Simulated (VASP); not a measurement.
Here is a VASP 6.6.1 calculation.

INCAR

```
SYSTEM = Br
  PREC = Accurate
  ENCUT = 500
  EDIFF = 1E-6
  ISMEAR = -1
  SIGMA = 0.1
  LREAL = .FALSE.
  LASPH = .TRUE.
  NELM = 120
  ALGO = Normal
  ISIF = 2
  LWAVE = .FALSE.
  LCHARG = .FALSE.
  GGA = CA
  NBANDS = 10
  GGA_COMPAT = .FALSE.
```

KPOINTS

```
regular mesh
0
G
  12 12 12
  0 0 0
```

File POSCAR:

```
Br
1.0
    2.6254218465      0.0000000000      0.0000000000
    0.0000000000      2.6254218465      0.0000000000
    0.0000000000      0.0000000000      2.6254218465
Br
1
Direct
    0.0000000000      0.0000000000      0.0000000000
```

Potentials or basis: VASP PAW LDA potentials, release 64 (Br).

Run with:

```sh
$ cat potpaw_LDA.64/Br/POTCAR > POTCAR
$ mpirun -np 1 vasp_std > vasp.out
```

(1) Predict the pressure.

(2) Predict the band gap on the k mesh.

Answers

(1) 45.3 GPa.

(2) zero (an odd number of electrons rules out a gap without spin polarisation).

Caveat: the cell stands under pressure; an odd number of electrons without spin polarisation forces a metal; a magnetic or distorted state may lie lower.

Timing: the LDA single point behind this needed 5.4 s on one MPI rank of Intel Xeon 8481C. The host was shared with other jobs, which can slow a run.
